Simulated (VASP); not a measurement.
Input of a VASP 6.6.1 run:

File INCAR:

```
  PREC = Accurate
  ENCUT = 400
  EDIFF = 1E-6
  ISMEAR = 0
  SIGMA = 0.03
  LREAL = False
  LASPH = True
  NELM = 120
  ALGO = Normal
  ISIF = 2
  LWAVE = False
  LCHARG = False
  GGA = PE
  NBANDS = 66
  GGA_COMPAT = False
```

Contents of KPOINTS:

```
Automatic mesh
0
Gamma
  6 4 2
```

POSCAR

```
AlCdSbS
1.0
    4.4016117662      0.0000000000      0.0000000000
    0.0000000000      6.2248191130      0.0000000000
    0.0000000000      0.0000000000     16.8820726913
Al Sb Cd S
4 4 4 4
Direct
    0.0000000000      0.0000000000      0.0000000000
    0.5000000000      0.5000000000      0.1303620300
    0.0000000000      0.0000000000      0.2607240600
    0.5000000000      0.5000000000      0.3910920660
    0.5000000000      0.2500000000      0.0000000000
    0.0000000000      0.7500000000      0.1303620300
    0.5000000000      0.2500000000      0.2607240600
    0.0000000000      0.7500000000      0.3910920660
    0.0000000000      0.0000000000      0.5168497285
    0.5000000000      0.5000000000      0.6359825214
    0.0000000000      0.0000000000      0.7551095446
    0.5000000000      0.5000000000      0.8742423375
    0.5000000000      0.2500000000      0.5168497285
    0.0000000000      0.7500000000      0.6359825214
    0.5000000000      0.2500000000      0.7551095446
    0.0000000000      0.7500000000      0.8742423375
```

Potentials or basis: VASP PAW PBE potentials, release 64 (Al, Sb, Cd, S).

Command:

```sh
$ cat potpaw_PBE.64/Al/POTCAR potpaw_PBE.64/Sb/POTCAR potpaw_PBE.64/Cd/POTCAR potpaw_PBE.64/S/POTCAR > POTCAR
$ mpirun -np 1 vasp_std > vasp.out
```

Predict the band gap on the k mesh.

0.58 eV.

Predict the pressure.

-1.0 GPa.

Stress tensor (GPa, compression positive):
```
-2.31  0.00  0.00
 0.00 -1.50  0.00
 0.00  0.00  0.70
```

Caveat: semilocal functionals underestimate gaps, and a narrow one can read as zero; spin-orbit coupling is left out, which moves the levels of the heavy elements.

The PBE single point behind this (16 atoms in its input) took 9.3 min on one MPI rank of AMD EPYC 7R13 (Zen 3). The host was shared with other jobs.
